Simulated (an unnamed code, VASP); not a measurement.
## SrLi2SnS4 in VASP and in the unnamed code

The input INCAR:

```
SYSTEM = SrLi2SnS4
ALGO     = Normal         ! electronic algorithm
EDIFF    = 1E-7           ! SCF threshold, eV
ENCUT    = 520            ! plane-wave cutoff, eV
GGA      = PE             ! functional
ISIF     = 2              ! what is computed and relaxed
ISMEAR   = 0              ! smearing method
LASPH    = .TRUE.         ! aspherical terms in the spheres
LCHARG   = .FALSE.        ! write CHGCAR
LREAL    = .FALSE.        ! projectors in reciprocal space
LWAVE    = .FALSE.        ! write WAVECAR
NBANDS   = 37             ! bands
NELM     = 60             ! most SCF steps
PREC     = Accurate       ! precision mode
SIGMA    = 0.01           ! smearing width, eV
```

The input KPOINTS:

```
k-points
0
G
  4 4 4
  0 0 0
```

File POSCAR:

```
SrLi2SnS4
1.0
   -3.3833365988      3.3833365988      4.0951869920
    3.3833365988     -3.3833365988      4.0951869920
    3.3833365988      3.3833365988     -4.0951869920
Li Sr Sn S
2 1 1 4
Direct
    0.2500000000      0.7500000000      0.5000000000
    0.7500000000      0.2500000000      0.5000000000
    0.5000000000      0.5000000000      0.0000000000
    0.0000000000      0.0000000000      0.0000000000
    0.0370007284      0.0370007284      0.4170733957
    0.9629992716      0.3800726673      0.0000000000
    0.6199273327      0.6199273327      0.5829266043
    0.3800726673      0.9629992716      0.0000000000
```

Input for the unnamed code:

```yaml
crystal:
  lattice:
    - [-3.3833365988, 3.3833365988, 4.095186992]
    - [3.3833365988, -3.3833365988, 4.095186992]
    - [3.3833365988, 3.3833365988, -4.095186992]
  atoms:
    - { symbol: Li, position: [0.25, 0.75, 0.5] }
    - { symbol: Li, position: [0.75, 0.25, 0.5] }
    - { symbol: Sr, position: [0.5, 0.5, 0.0] }
    - { symbol: Sn, position: [0.0, 0.0, 0.0] }
    - { symbol: S, position: [0.0370007284, 0.0370007284, 0.4170733957] }
    - { symbol: S, position: [0.9629992716, 0.3800726673, 0.0] }
    - { symbol: S, position: [0.6199273327, 0.6199273327, 0.5829266043] }
    - { symbol: S, position: [0.3800726673, 0.9629992716, 0.0] }
kpoints:
  mp_grid: { grid: [4, 4, 4] }
hamiltonian:
  xc: pbe
scf:
  occupations: { method: fixed }
  n_extra_bands: 6
output:
  forces: true
  stress: true
  eigenvalues: true
```

Alike in both runs: task single point; functional PBE; k mesh 4 × 4 × 4; no spin polarisation.

```csv
,VASP,unnamed code
version,VASP 6.6.1,unnamed code
potentials or method,"VASP PAW PBE potentials, release 64 (Li_sv, Sr_sv, Sn_d, S)","plane waves, PAW"
plane-wave cutoff (eV),520,420
occupations,"gaussian, width 0.01 eV",fixed
valence electrons in the cell,54,54
```

The unnamed code gave:

```
gap on the k mesh at the Fermi level (eV) : 2.29
rms of the force components (eV/Å)        : 0.074
```

Question: What did VASP give for the same quantities?

Answer: gap on the k mesh at the Fermi level (eV): 2.31; rms of the force components (eV/Å): 0.081.

Atom by atom the forces differ by 0.007 eV/Å (rms over components).

Noted on VASP's run: the cutoff is under 1.25 times that of the potentials, so the pressure is a little rough.

How long it took:

- unnamed code: 3.7 s of wall time on 2 threads of an Arm Neoverse V1, started by `dft run input.yaml --threads 2 --pin off --max-ram 3686MiB --backend cpu --events-out ev --progress --plain --runs-dir out`.

Each time is that of a single run on a host shared with other jobs, which can slow it. A time includes anything else that the run computed. The unnamed code was a development build. These times show the scale of the cost.
